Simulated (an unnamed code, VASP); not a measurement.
# Two plane-wave programs on Si5P3

INCAR

```
SYSTEM = Si5P3
  PREC = Accurate
  ENCUT = 500
  EDIFF = 1E-6
  ISMEAR = 0
  SIGMA = 0.1
  LREAL = .FALSE.
  LASPH = .TRUE.
  NELM = 120
  ALGO = Normal
  ISIF = 2
  LWAVE = .FALSE.
  LCHARG = .TRUE.
  GGA = PE
  LELF = .TRUE.
  LVHAR = .TRUE.
  NBANDS = 28
  GGA_COMPAT = .FALSE.
```

Contents of KPOINTS:

```
Automatic mesh
0
G
  4 4 4
  0 0 0
```

The input POSCAR:

```
Si5P3
1.0
    5.3553715689      0.0000000000      0.0000000000
    0.0000000000      5.3553715689      0.0000000000
    0.0000000000      0.0000000000      5.3553715689
Si P
5 3
Direct
    0.0000000000      0.0000000000      0.0000000000
    0.7476925127      0.2523074873      0.7476925127
    0.2523074873      0.7476925127      0.7476925127
    0.7476925127      0.7476925127      0.2523074873
    0.2523074873      0.2523074873      0.2523074873
    0.5000000000      0.5000000000      0.0000000000
    0.5000000000      0.0000000000      0.5000000000
    0.0000000000      0.5000000000      0.5000000000
```

Input for the unnamed code:

```yaml
crystal:
  lattice:
    - [5.3553715689, 0.0, 0.0]
    - [0.0, 5.3553715689, 0.0]
    - [0.0, 0.0, 5.3553715689]
  atoms:
    - { symbol: Si, position: [0.0, 0.0, 0.0] }
    - { symbol: Si, position: [0.7476925127, 0.2523074873, 0.7476925127] }
    - { symbol: Si, position: [0.2523074873, 0.7476925127, 0.7476925127] }
    - { symbol: Si, position: [0.7476925127, 0.7476925127, 0.2523074873] }
    - { symbol: Si, position: [0.2523074873, 0.2523074873, 0.2523074873] }
    - { symbol: P, position: [0.5, 0.5, 0.0] }
    - { symbol: P, position: [0.5, 0.0, 0.5] }
    - { symbol: P, position: [0.0, 0.5, 0.5] }
basis:
  ecutwfc: 420
kpoints:
  mp_grid: { grid: [4, 4, 4] }
hamiltonian:
  xc: pbe
scf:
  occupations: { method: gaussian, width: 0.1 }
  lower_state_search: "off"
output:
  forces: true
  stress: true
  eigenvalues: true
```

Alike in both runs: task single point; functional PBE; k mesh 4 × 4 × 4; occupations gaussian, width 0.1 eV; no spin polarisation.

|  | VASP | unnamed code |
| --- | --- | --- |
| version | VASP 6.6.1 | unnamed code |
| potentials or method | VASP PAW PBE potentials, release 64 (Si, P) | scalar-relativistic, plane waves, PAW |
| plane-wave cutoff (eV) | 500 | 420 |
| valence electrons in the cell | 35 | 35 |

The unnamed code gave:

- gap on the k mesh at the Fermi level (eV): none
- pressure (GPa): 0.0
- rms of the force components (eV/Å): 0.014

**Question.** Estimate VASP's values.

**Answer.** gap on the k mesh at the Fermi level (eV): none; pressure (GPa): -0.2; rms of the force components (eV/Å): 0.013.

Atom by atom the forces differ by 0.001 eV/Å (rms over components). A gap of «none» marks a metal or a gap that the smearing closes. With one functional, cell and mesh, what is left measures potentials, basis and numerics.

Time and hardware:

- unnamed code: 7.2 s of wall time on 1 thread of an Intel Xeon at 2.5 GHz (Skylake/Cascade Lake), started by `dft run input.yaml --threads 1 --pin off --max-ram 2560MiB --backend cpu --events-out ev --progress --plain --runs-dir out`.

Each time is that of a single run on a shared host, so it is rough. A time includes anything else that the run computed. The unnamed code was a development build. These times show the scale of the cost.
